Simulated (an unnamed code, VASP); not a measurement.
# MoS2: VASP beside the unnamed code

```xyz
6
Lattice="3.1690 0.0000 0.0000 -1.5845 2.7444 0.0000 0.0000 0.0000 12.3240" Properties=species:S:1:pos:R:3 pbc="T T T"
Mo    0.0000    1.8296    3.0810
Mo    1.5845    0.9148    9.2430
S     0.0000    1.8296    7.6779
S     1.5845    0.9148    1.5159
S     0.0000    1.8296   10.8081
S     1.5845    0.9148    4.6461
```

Alike in both runs: task relaxation of cell and atoms; functional LDA; k mesh 12 × 12 × 3; no spin polarisation.

```csv
,VASP,unnamed code
version,VASP 6.6.1,unnamed code
potentials or method,"VASP PAW LDA potentials, release 64 (Mo_sv, S)","scalar-relativistic, plane waves, PAW"
plane-wave cutoff (eV),600,420
occupations,"gaussian, width 0.01 eV",fixed
valence electrons in the cell,52,52
```

The unnamed code gave:

| Item | Value |
| --- | --- |
| gap on the k mesh at the Fermi level, each at its own relaxed structure (eV) | 0.73 |
| relaxed volume (Å³/atom) | 16.99 |
| relaxed length of the cell vector where the two differ most in proportion (Å) | 12.077 |

**Question.** Which values does VASP return?

**Answer.** gap on the k mesh at the Fermi level, each at its own relaxed structure (eV): 0.74; relaxed volume (Å³/atom): 17.00; relaxed length of the cell vector where the two differ most in proportion (Å): 12.072.

LDA's correlation is that of Perdew and Zunger in VASP and of Perdew and Wang (1992) in the unnamed code.

Time and hardware:

|  | VASP | unnamed code |
| --- | --- | --- |
| wall time | not given | 14 s |
| run on | 1 core | 8 threads |
| processor | Intel Xeon Platinum 8488C (Sapphire Rapids) | Arm Neoverse N1 |
| launch command | `mpirun -np 1 vasp_std > vasp.out` | `dft run input.yaml --threads 8 --pin off --max-ram 10240MiB --backend cpu --events-out ev --progress --plain --runs-dir out` |

Each run was timed once on a shared host, so it is rough. The unnamed code's time covers its whole relaxation, of 7 steps. The unnamed code was a development build.
